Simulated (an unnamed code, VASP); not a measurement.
PtS2 in VASP and in the unnamed code

The input POSCAR:

```
PtS2
1.0
    3.3646902789      0.0000000000      0.0000000000
   -1.6823451394      2.9139072574      0.0000000000
    0.0000000000      0.0000000000      4.8518328964
Pt S
1 2
Direct
    0.0000000000      0.0000000000      0.0000000000
    0.3333333333      0.6666666667      0.2689619839
    0.6666666667      0.3333333333      0.7310380161
```

INCAR.step1

```
PREC = Accurate ; ENCUT = 520
EDIFF = 1E-5 ; ISMEAR = 0
SIGMA = 0.01 ; LREAL = F
LASPH = T ; NELM = 80
ALGO = Normal ; ISIF = 2
LWAVE = T ; LCHARG = F
NBANDS = 18 ; GGA = PE
```

The input INCAR.step2:

```
PREC = Accurate ; ENCUT = 520
EDIFF = 1E-6 ; ISMEAR = 0
SIGMA = 0.01 ; LREAL = F
LASPH = T ; NELM = 80
ALGO = Normal ; ISIF = 2
LWAVE = F ; LCHARG = F
GGA = PE ; LHFCALC = T
HFSCREEN = 0.2079 ; PRECFOCK = Normal
NBANDS = 18 ; ISTART = 1
```

KPOINTS

```
Automatic mesh
0
Gamma
  6 6 4
```

Input for the unnamed code:

```yaml
crystal:
  lattice:
    - [3.3646902789, 0.0, 0.0]
    - [-1.6823451394, 2.9139072574, 0.0]
    - [0.0, 0.0, 4.8518328964]
  atoms:
    - { symbol: Pt, position: [0.0, 0.0, 0.0] }
    - { symbol: S, position: [0.3333333333, 0.6666666667, 0.2689619839] }
    - { symbol: S, position: [0.6666666667, 0.3333333333, 0.7310380161] }
kpoints:
  mp_grid: { grid: [6, 6, 4] }
  band_path:
    path:
      - [0.0, 0.0, 0.0]
      - [0.5, 0.0, 0.0]
      - [0.3333333333, 0.3333333333, 0.0]
      - [0.0, 0.0, 0.5]
      - [0.5, 0.0, 0.5]
      - [0.3333333333, 0.3333333333, 0.5]
      - [0.0, 0.25, 0.3333333333]
      - [0.0, 0.289062, 0.299479]
    npoints: 1
hamiltonian:
  xc: hse06
scf:
  occupations: { method: fixed }
  n_extra_bands: 4
output:
  forces: true
  stress: true
  eigenvalues: true
  write_density: true
  write_potential: true
  elf: true
  volumetric_format: npy
```

Change from the starting cell: hydrostatic strain -5.3%.

Alike in both runs: task single point; functional HSE06; k mesh 6 × 6 × 4; no spin polarisation.

|  | VASP | unnamed code |
| --- | --- | --- |
| version | VASP 6.6.1 | unnamed code |
| potentials or method | VASP PAW PBE potentials, release 64 (Pt, S) | plane waves, PAW |
| plane-wave cutoff (eV) | 520 | 420 |
| occupations | gaussian, width 0.01 eV | fixed |
| valence electrons in the cell | 22 | 30 |

```tsv
	VASP	unnamed code	unnamed code less VASP
gap on the k mesh at the Fermi level (eV)	0.75	0.76	+0.015
pressure (GPa)	15.4	16.0	+0.59
traceless stress, the component that is largest in VASP (GPa)	-9.03	-9.12	-0.090
rms of the force components (eV/Å)	0.207	0.189	-0.0174
```

Atom by atom the forces differ by 0.017 eV/Å (rms over components). VASP's potentials hold 22 valence electrons a cell and the unnamed code's 30, so a difference there can come from the potentials and not from the codes. The unnamed code's warnings: stress exchange threshold loose, stress scf threshold loose.

Spin-orbit coupling is off throughout.

How long it took:

- unnamed code: 31 s of wall time on 4 threads of an Arm Neoverse V1, started by `dft run input.yaml --threads 4 --pin off --max-ram 5529MiB --backend cpu --events-out ev --progress --plain --runs-dir out`.

Each time is that of a single run on a host shared with other jobs, which can slow it. A run may also have computed things that aren't shown. The unnamed code was a development build.
